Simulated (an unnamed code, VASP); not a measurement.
# One calculation of GaP, two programs

INCAR

```
SYSTEM = GaP
PREC = Accurate
ENCUT = 450
EDIFF = 1E-7
ISMEAR = 0
SIGMA = 0.02
LREAL = .False.
LASPH = .True.
NELM = 120
ALGO = Normal
ISIF = 2
LWAVE = .False.
LCHARG = .False.
GGA = PS
IBRION = 2
NSW = 60
EDIFFG = -0.002
GGA_COMPAT = .False.
NELMIN = 4
```

The input KPOINTS:

```
regular mesh
0
Gamma
  8 8 8
  0 0 0
```

File POSCAR:

```
GaP
1.0
   -0.0144187413      2.7066615142      2.7310594873
    2.7066615142     -0.0144187413      2.7310594873
    2.6922427728      2.6922427728      0.0000000000
Ga P
1 1
Direct
   -0.0007734217     -0.0007734217      0.0007734217
    0.2507734217      0.2507734217      0.2492265783
```

Input for the unnamed code:

```yaml
crystal:
  lattice:
    - [-0.0144187413, 2.7066615142, 2.7310594873]
    - [2.7066615142, -0.0144187413, 2.7310594873]
    - [2.6922427728, 2.6922427728, 0.0]
  atoms:
    - { symbol: Ga, position: [-0.0007734217, -0.0007734217, 0.0007734217] }
    - { symbol: P, position: [0.2507734217, 0.2507734217, 0.2492265783] }
basis:
  ecutwfc: 420
kpoints:
  mp_grid: { grid: [8, 8, 8] }
hamiltonian:
  xc: pbesol
  pseudopotentials: { kind: paw, paw: { folder: soft_1 } }
scf:
  occupations: { method: gaussian, width: 0.02 }
output:
  forces: true
  stress: true
  eigenvalues: true
relax:
  adjacent_minimum: "off"
  f_tol: 0.002
  max_steps: 40
```

Change from the starting cell: strained cell.

Alike in both runs: task relaxation of the atoms; functional PBEsol; k mesh 8 × 8 × 8; occupations gaussian, width 0.02 eV; no spin polarisation.

|  | VASP | unnamed code |
| --- | --- | --- |
| version | VASP 6.6.1 | unnamed code |
| potentials or method | VASP PAW PBE potentials, release 64 (Ga_d, P), cutoff 450 eV | scalar-relativistic, plane waves, PAW |
| valence electrons in the cell | 18 | 18 |

```csv
,VASP,unnamed code,unnamed code less VASP
"gap on the k mesh at the Fermi level, each at its own relaxed structure (eV)",1.41,1.41,-0.003
```

VASP's potentials were made for PBE, not for PBEsol, and the unnamed code warns of the same on its side. The unnamed code's warnings: stress scf threshold loose.

How long it took:

|  | unnamed code | VASP |
| --- | --- | --- |
| wall time | 5.9 s | not given |
| run on | 4 threads | 1 core |
| processor | Arm Neoverse N1 | Intel Xeon 8259CL |
| launch command | `dft run input.yaml --threads 4 --pin off --max-ram 10240MiB --backend cpu --events-out ev --progress --plain --runs-dir out` | `mpirun -np 1 vasp_std > vasp.out` |

Each time is that of a single run on a host shared with other jobs, which can slow it. The unnamed code's time covers its whole relaxation, of 2 steps. The unnamed code was a development build.
